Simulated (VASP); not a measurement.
# Fe (P-1) in VASP: single point with PBE

Aim: the single point of Fe with PBE.

Program: VASP 6.6.1. These are calculated values, not measurements. Logs are shortened: lines on timing, memory, paths and dates and some standing lists are left out, and cuts for length are marked.

## Step 1: The cell of the first run

The typed cell holds 2 atoms: a = 2.721 Å, b = 2.742 Å, c = 2.690 Å, α = 88.93°, β = 87.94°, γ = 90.75°.

## Step 2: Single point, PBE, collinear spin, ferromagnetic start

INCAR reads:

```
SYSTEM = Fe
ALGO = Normal ; EDIFF = 1E-6
ENCUT = 600 ; GGA = PE
GGA_COMPAT = .False. ; ISIF = 2
ISMEAR = -1 ; ISPIN = 2
LASPH = .True. ; LCHARG = .False.
LMAXMIX = 4 ; LORBIT = 11
LREAL = .False. ; LWAVE = .False.
MAGMOM = 4 4 ; NBANDS = 19
NELM = 200 ; PREC = Accurate
SIGMA = 0.15
```

KPOINTS reads:

```
Automatic mesh
0
Gamma
  4 4 4
  0.5 0.5 0.5
```

POSCAR reads:

```
Fe
1.0
    2.7205930000     -0.0180740000      0.0487150000
   -0.0180740000      2.7417280000      0.0256320000
    0.0487150000      0.0256320000      2.6891310000
Fe
2
Direct
    0.6257570000      0.2068580000      0.8939380000
    1.0775070000      0.6884480000      1.3993360000
```

Potentials or basis: VASP PAW PBE potentials, release 64 (Fe).

On the command line:

```sh
cat potpaw_PBE.64/Fe/POTCAR > POTCAR
mpirun -np 1 vasp_std > vasp.out
```

OUTCAR:

```text
SYSTEM = Fe
   EDIFF = 1E-6
   ENCUT = 600
   GGA = PE
   ISIF = 2
   ISMEAR = -1
   ISPIN = 2
   LASPH = .True.
   LORBIT = 11
   LREAL = .False.
   NELM = 200
   PREC = Accurate

 ion  position               nearest neighbor table
   1  0.626  0.207  0.894-   2 2.19   2 2.29   2 2.30   2 2.34   2 2.41   2 2.41   2 2.42   2 2.48

   2  0.078  0.688  0.399-   1 2.19   1 2.29   1 2.30   1 2.34   1 2.41   1 2.41   1 2.42   1 2.48

  LATTYP: Found a triclinic cell.
 ALAT       =     2.6896943480
 B/A-ratio  =     1.3966937333
 C/A-ratio  =     1.7738944495
 COS(alpha) =     0.0036783218
 COS(beta)  =     0.5950093315
 COS(gamma) =     0.6899410350

  Lattice vectors:

 A1 = (  -0.0487150000,  -0.0256320000,  -2.6891310000)
 A2 = (   2.6718780000,  -0.0437060000,  -2.6404160000)
 A3 = (  -2.7512340000,  -2.7492860000,  -2.7634780000)

Analysis of symmetry for initial positions (statically):
=====================================================================
 Subroutine PRICEL returns:
 Original cell was already a primitive cell.

 Routine SETGRP: Setting up the symmetry group for a
 triclinic supercell.

 Subroutine GETGRP returns: Found  2 space group operations
 (whereof  1 operations were pure point group operations)
 out of a pool of  2 trial point group operations.

The static configuration has the point symmetry C_1 .
 The point group associated with its full space group is S_2 .

Analysis of symmetry for dynamics (positions and initial velocities):
=====================================================================
 Subroutine PRICEL returns:
 Original cell was already a primitive cell.

 Routine SETGRP: Setting up the symmetry group for a
 triclinic supercell.

 Subroutine GETGRP returns: Found  2 space group operations
 (whereof  1 operations were pure point group operations)
 out of a pool of  2 trial point group operations.

The dynamic configuration has the point symmetry C_1 .
 The point group associated with its full space group is S_2 .

Analysis of structural, dynamic, and magnetic symmetry:
=====================================================================
 Subroutine PRICEL returns:
 Original cell was already a primitive cell.

 Routine SETGRP: Setting up the symmetry group for a
 triclinic supercell.

 Subroutine GETGRP returns: Found  2 space group operations
 (whereof  1 operations were pure point group operations)
 out of a pool of  2 trial point group operations.

The overall configuration has the point symmetry C_1 .
 The point group associated with its full space group is S_2 .

 Subroutine INISYM returns: Found  2 space group operations
 (whereof  1 operations are pure point group operations),
 and found     1 'primitive' translations

----------------------------------------------------------------------------------------

                                     Primitive cell

  volume of cell :      20.0493

  direct lattice vectors                    reciprocal lattice vectors
     2.720593000 -0.018074000  0.048715000     0.367703141  0.002486466 -0.006684833
    -0.018074000  2.741728000  0.025632000     0.002486466  0.364782800 -0.003522045
     0.048715000  0.025632000  2.689131000    -0.006684833 -0.003522045  0.372022013

  length of vectors
     2.721089137  2.741907383  2.689694348     0.367772307  0.364808277  0.372098737

  position of ions in fractional coordinates (direct lattice)
     0.625757000  0.206858000  0.893938000
     0.077507000  0.688448000  0.399336000

  ion indices of the primitive-cell ions
   primitive index   ion index
                 1           1
                 2           2

----------------------------------------------------------------------------------------

 KPOINTS: Automatic mesh

Automatic generation of k-mesh.
 Grid dimensions read from file:
 generate k-points for:    4    4    4

 Generating k-lattice:

  Cartesian coordinates                     Fractional coordinates (reciprocal lattice)
     0.091925785  0.000621616 -0.001671208     0.250000000  0.000000000  0.000000000
     0.000621616  0.091195700 -0.000880511     0.000000000  0.250000000  0.000000000
    -0.001671208 -0.000880511  0.093005503    -0.000000000  0.000000000  0.250000000

  Length of vectors
     0.091943077  0.091202069  0.093024684

  Shift w.r.t. Gamma in fractional coordinates (k-lattice)
     0.500000000  0.500000000  0.500000000

 Subroutine IBZKPT returns following result:
 ===========================================

 Found     32 irreducible k-points:

 Following reciprocal coordinates:
            Coordinates               Weight
  0.125000  0.125000  0.125000      2.000000
  0.375000  0.125000  0.125000      2.000000
 -0.375000  0.125000  0.125000      2.000000
 -0.125000  0.125000  0.125000      2.000000
  0.125000  0.375000  0.125000      2.000000
  0.375000  0.375000  0.125000      2.000000
[... 16 lines left out ...]
 -0.375000  0.375000  0.375000      2.000000
 -0.125000  0.375000  0.375000      2.000000
 [... further k-points ...]
   k-points           NKPTS =     32   k-points in BZ     NKDIM =     32   number of bands    NBANDS=     19
   number of dos      NEDOS =    301   number of ions     NIONS =      2
   total plane-waves  NPLWV =  13824
   dimension x,y,z NGX =    24 NGY =   24 NGZ =   24
   dimension x,y,z NGXF=    48 NGYF=   48 NGZF=   48
   ions per type =               2
   NGX,Y,Z   is equivalent  to a cutoff of  14.66, 14.55, 14.83 a.u.
   NGXF,Y,Z  is equivalent  to a cutoff of  29.33, 29.10, 29.67 a.u.
 SYSTEM =  Fe
   PREC   = accura    normal or accurate (medium, high low for compatibility)
   ISTART =      0    job   : 0-new  1-cont  2-samecut
   ICHARG =      2    charge: 1-file 2-atom 10-const
   ISPIN  =      2    spin polarized calculation?
   LNONCOLLINEAR =      F non collinear calculations
   LSORBIT =      F    spin-orbit coupling
   LASPH  =      T    aspherical Exc in radial PAW
   ENCUT  =  600.0 eV  44.10 Ry    6.64 a.u.   5.43  5.48  5.37*2*pi/ulx,y,z
   NELM   =    200;   NELMIN=  2; NELMDL= -5     # of ELM steps
   EDIFF  = 0.1E-05   stopping-criterion for ELM
   LREAL  =      F    real-space projection
   EDIFFG = 0.1E-04   stopping-criterion for IOM
   NSW    =      0    number of steps for IOM
   IBRION =     -1    ionic relax: 0-MD 1-quasi-New 2-CG
   NFREE  =      0    steps in history (QN), initial steepest desc. (CG)
   ISIF   =      2    stress and relaxation
   ISYM   =      2    0-nonsym 1-usesym 2-fastsym
   POTIM  = 0.5000    time-step for ionic-motion
   TEBEG  =    0.0;   TEEND  =   0.0 temperature during run
   PSTRESS=    0.0 pullay stress
   NELECT =      16.0000    total number of electrons
   NUPDOWN=      -1.0000    fix difference up-down
   EMIN   =  10.00;   EMAX   =-10.00  energy-range for DOS
   EFERMI =   0.00;   METHOD = LEGACY
   ISMEAR =    -1;   SIGMA  =   0.15  broadening in eV -4-tet -1-fermi 0-gaus
   EFERMI_NEDOS =   21; number of points for ismear=-14 and -15
   IALGO  =     38    algorithm
   IMIX   =      4    mixing-type and parameters
     AMIX     =   0.40;   BMIX     =  1.00
     AMIX_MAG =   1.60;   BMIX_MAG =  1.00
  volume/ion in A,a.u.               =      10.02        67.65
  Fermi-wavevector in a.u.,A,eV,Ry     =   1.518500  2.869548 31.372879  2.305842
  Thomas-Fermi vector in A             =   2.627612
   LORBIT       =     11    0 simple, 1 ext, 2 COOP (PROOUT), +10 PAW based schemes
   GGA     = PE    functional components
   LHFCALC =     F    Hartree Fock is set to
   AEXX    =    0.0000 exact exchange contribution
   IVDW    =     0    specifies the selected vdW correction
   LEPSILON=     F    determine dielectric tensor
   LRPA    =     F    only Hartree local field effects (RPA)
 spin polarized calculation
  energy-cutoff  :      600.00
  volume of cell :       20.05
 maximum number of plane-waves:       689
 NGX is ok and might be reduce to    24

 number of electron      15.9999997 magnetization       3.7726660

 Free energy of the ion-electron system (eV)
  ---------------------------------------------------
  ext. energy  EPLUGINS =         0.00000000
  ---------------------------------------------------
  free energy    TOTEN  =       -16.23558676 eV

  energy without entropy =      -16.06946088  energy(sigma->0) =      -16.15252382

 E-fermi :   7.2585     XC(G=0): -13.8400

 val. band max:        7.2551621011   @ k =   0.1250  -0.1250   0.3750
 cond. band min:       7.2616084834   @ k =   0.1250  -0.3750   0.3750
 fundamental gap:      0.0064463823
 Fermi energy:         7.2585399854

 spin component 1

 k-point     1 :       0.1250    0.1250    0.1250
  band No.  band energies     occupation
      1      -0.9667      1.00000
      2       1.9689      1.00000
      3       2.0954      1.00000
      4       4.2198      1.00000
      5       4.4940      1.00000
      6       5.3281      1.00000
[... 11 lines left out ...]
     18      30.1385      0.00000
     19      32.9371      0.00000
[... 485 lines left out ...]
 k-point    24 :      -0.1250    0.3750    0.3750
  band No.  band energies     occupation
      1       1.8488      1.00000
      2       2.2088      1.00000
      3       3.4815      1.00000
      4       3.7082      1.00000
      5       4.5954      1.00000
      6       4.9956      1.00000
[... 11 lines left out ...]
     18      29.8940      0.00000
     19      34.2962      0.00000

 [... further k-points ...]

 spin component 2

 k-point     1 :       0.1250    0.1250    0.1250
  band No.  band energies     occupation
      1      -0.7600      1.00000
      2       3.5980      1.00000
      3       3.7233      1.00000
      4       5.6617      0.99998
      5       6.0890      0.99959
      6       6.9623      0.87817
[... 11 lines left out ...]
     18      30.4035      0.00000
     19      33.8391      0.00000
[... 485 lines left out ...]
 k-point    24 :      -0.1250    0.3750    0.3750
  band No.  band energies     occupation
      1       2.6821      1.00000
      2       3.4204      1.00000
      3       4.8778      1.00000
      4       5.1194      1.00000
      5       5.9703      0.99981
      6       6.0690      0.99964
[... 11 lines left out ...]
     18      30.2974      0.00000
     19      34.7621      0.00000

 [... further k-points ...]
[... 5 lines left out ...]
  --------------------------------------------------------------------------------------
  -------------------------------------------------------------------------------------
  Total        3.9348327      4.1124162      4.6052105      0.5019695     -0.5737070     -0.8923807
  in kB      314.4391188    328.6301143    368.0101379     40.1132299    -45.8458922    -71.3116479
  external PRESSURE =     337.0264570 kB  Pullay stress =       0.0000000 kB

 VOLUME and BASIS-vectors are now :
 -----------------------------------------------------------------------------
  energy-cutoff  :      600.00
  volume of cell :       20.05
      direct lattice vectors                 reciprocal lattice vectors
     2.720593000 -0.018074000  0.048715000     0.367703141  0.002486466 -0.006684833
    -0.018074000  2.741728000  0.025632000     0.002486466  0.364782800 -0.003522045
     0.048715000  0.025632000  2.689131000    -0.006684833 -0.003522045  0.372022013

 POSITION                                       TOTAL-FORCE (eV/Angst)
 -----------------------------------------------------------------------------------
      1.74224      0.57875      2.43970        -1.323773     -0.604318      0.292241
      0.21788      1.89637      1.09529         1.323773      0.604318     -0.292241
 -----------------------------------------------------------------------------------
    total drift:                               -0.000002      0.000003      0.000001

  FREE ENERGIE OF THE ION-ELECTRON SYSTEM (eV)
  ---------------------------------------------------
  free  energy   TOTEN  =       -16.2355867558 eV

  energy  without entropy=      -16.0694608819  energy(sigma->0) =      -16.15252382

 total charge

# of ion       s       p       d       tot
------------------------------------------
    1        0.553   0.667   6.362   7.582
    2        0.553   0.667   6.362   7.582
--------------------------------------------------
tot          1.107   1.334  12.724  15.165

 magnetization (x)

# of ion       s       p       d       tot
------------------------------------------
    1       -0.008  -0.052   1.919   1.860
    2       -0.008  -0.052   1.919   1.860
--------------------------------------------------
tot         -0.016  -0.103   3.839   3.719
```

Run time: 17 s. Hardware: 1 thread of Intel Xeon 8481C, shared host; peak memory 0.16 GiB.

Results:

```yaml
Free_energy: -16.2356 eV
Pressure: 33.7 GPa
Largest_force: 1.484 eV/Å
Net_moment: 3.77 μB per cell
Site_moments: Fe +1.86 μB
Valence_electrons_inside_the_program's_atomic_spheres: Fe 7.58
```

Forces on the atoms (eV/Å):
```
Fe  -1.324 -0.604  0.292
Fe   1.324  0.604 -0.292
```

Levels at points of the mesh, in eV from the Fermi level:
Spin up:
```
           k point  band 6  band 7  band 8  band 9  band 10  band 11  band 12  band 13  band 14  band 15
(0.12, 0.12, 0.12)   -1.93   -1.36   -1.10   -0.94     0.01     0.32     9.36     9.81    11.09    19.34
```
Spin down:
```tsv
k point	band 3	band 4	band 5	band 6	band 7	band 8	band 9	band 10
(0.12, 0.12, 0.12)	-3.54	-1.60	-1.17	-0.30	0.48	1.21	1.32	1.89
```

Caveat: the k points lie up to 0.58 Å⁻¹ apart; forces of over 1 eV/Å act on the atoms, so gaps and moduli don't describe the material at rest.
